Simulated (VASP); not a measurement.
K: single point with r2SCAN

Crystal: K.

```
K
1.0
     3.81328    0.00000    0.00000
     0.00000    3.81328    0.00000
     0.00000    0.00000    5.21390
K
1
Direct
  0.00000 0.00000 0.00000
```

| Property | Result |
| --- | --- |
| Program | VASP 6.6.1 |
| Task | single point |
| Functional | r2SCAN |
| Potentials or basis | VASP PAW PBE potentials, release 64 (K_sv) |
| Cutoff | 520 eV |
| k mesh | 12 × 12 × 12 |
| Occupations | gaussian, width 0.15 eV |
| Spin | no spin polarisation |

```yaml
Pressure: 0.6 GPa
Band_gap_on_the_k_mesh: zero (an odd number of electrons rules out a gap without spin polarisation)
```

Stress tensor (GPa, compression positive):
```
 1.61  0.00  0.00
 0.00  1.61  0.00
 0.00  0.00 -1.33
```

Levels at points of the mesh, in eV from the Fermi level:
```tsv
k point	band 1	band 2	band 3	band 4	band 5	band 6	band 7	band 8	band 9
(0.00, 0.00, 0.00)	-34.07	-16.73	-16.68	-16.68	-2.29	2.24	3.34	3.99	6.58
(0.50, 0.00, 0.00)	-34.05	-16.93	-16.70	-16.66	0.51	0.74	3.38	3.80	5.53
(0.50, 0.50, 0.00)	-34.03	-16.89	-16.89	-16.68	1.08	3.60	3.60	3.74	4.49
(0.00, 0.00, 0.50)	-34.07	-16.75	-16.68	-16.68	-0.94	-0.48	3.47	5.40	6.15
(0.50, 0.00, 0.50)	-34.05	-16.93	-16.72	-16.66	1.16	1.78	2.11	2.49	5.61
(0.50, 0.50, 0.50)	-34.03	-16.89	-16.89	-16.69	1.50	3.04	3.04	4.98	5.13
```

It took 5 min on 1 thread of Intel(R) Xeon(R) Platinum 8488C (Sapphire Rapids), with other jobs on the host, peak memory 0.28 GiB.

Caveat: the PAW data sets were made with another functional, which shifts forces and pressure a little.
